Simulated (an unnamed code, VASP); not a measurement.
**One calculation of CaZr3N2, two programs**

INCAR

```
ALGO     = Normal         # electronic algorithm
EDIFF    = 1E-6           # SCF threshold, eV
EDIFFG   = -0.01          # ionic threshold
ENCUT    = 600            # plane-wave cutoff, eV
GGA      = PE             # functional
IBRION   = 2              # ionic algorithm
ISIF     = 3              # what is computed and relaxed
ISMEAR   = 0              # smearing method
LASPH    = True           # aspherical terms in the spheres
LCHARG   = False          # write CHGCAR
LREAL    = False          # projectors in reciprocal space
LWAVE    = False          # write WAVECAR
NELM     = 80             # most SCF steps
NSW      = 100            # ionic steps
PREC     = Accurate       # precision mode
SIGMA    = 0.1            # smearing width, eV
```

The input KPOINTS:

```
k-points
0
Gamma
  6 6 12
```

POSCAR

```
CaZr3N2
1.0
    6.1251133126      0.0000000000      0.0000000000
   -3.0625566563      5.3045037298      0.0000000000
    0.0000000000      0.0000000000      3.1346551713
Ca Zr N
1 3 2
Direct
    0.0000000000      0.0000000000      0.0000000000
    0.5000000000      0.0000000000      0.5000000000
    0.5000000000      0.5000000000      0.5000000000
    0.0000000000      0.5000000000      0.5000000000
    0.3333333333      0.6666666667      0.0000000000
    0.6666666667      0.3333333333      0.0000000000
```

Input for the unnamed code:

```yaml
crystal:
  lattice:
    - [6.1251133126, 0.0, 0.0]
    - [-3.0625566563, 5.3045037298, 0.0]
    - [0.0, 0.0, 3.1346551713]
  atoms:
    - { symbol: Ca, position: [0.0, 0.0, 0.0] }
    - { symbol: Zr, position: [0.5, 0.0, 0.5] }
    - { symbol: Zr, position: [0.5, 0.5, 0.5] }
    - { symbol: Zr, position: [0.0, 0.5, 0.5] }
    - { symbol: "N", position: [0.3333333333, 0.6666666667, 0.0] }
    - { symbol: "N", position: [0.6666666667, 0.3333333333, 0.0] }
basis:
  ecutwfc: 420
kpoints:
  mp_grid: { grid: [6, 6, 12] }
hamiltonian:
  xc: pbe
scf:
  occupations: { method: gaussian, width: 0.1 }
output:
  forces: true
  stress: true
  eigenvalues: true
relax:
  adjacent_minimum: "off"
  f_tol: 0.01
  max_steps: 80
  cell: { stress_tol: 0.05 }
```

Change from the starting cell: species swapped into the LaB2Rh3 type (P6/mmm, No. 191).

Alike in both runs: task relaxation of cell and atoms; functional PBE; k mesh 6 × 6 × 12; occupations gaussian, width 0.1 eV; no spin polarisation.

|  | VASP | unnamed code |
| --- | --- | --- |
| version | VASP 6.6.1 | unnamed code |
| potentials or method | VASP PAW PBE potentials, release 64 (Ca_sv, Zr_sv, N) | scalar-relativistic, plane waves, PAW |
| plane-wave cutoff (eV) | 600 | 420 |
| valence electrons in the cell | 56 | 56 |

```csv
,VASP,unnamed code,unnamed code less VASP
"gap on the k mesh at the Fermi level, each at its own relaxed structure (eV)",none,none,-
relaxed volume (Å³/atom),17.00,16.99,-0.011
relaxed length of the cell vector where the two differ most in proportion (Å),3.129,3.128,-0.0010
```

A gap of «none» marks a metal or a gap that the smearing closes.

Run times:

|  | unnamed code | VASP |
| --- | --- | --- |
| wall time | 106 s | not given |
| run on | 1 thread | 1 core |
| processor | Intel Xeon at 2.5 GHz (Skylake/Cascade Lake) | Intel Xeon 6975P-C (Granite Rapids) |
| launch command | `dft run input.yaml --threads 1 --pin off --max-ram 2560MiB --backend cpu --events-out ev --progress --plain --runs-dir out` | `mpirun -np 1 vasp_std > vasp.out` |

Each time is that of a single run on a shared host, so it is rough. The unnamed code's time covers its whole relaxation, of 4 steps. The unnamed code was a development build.
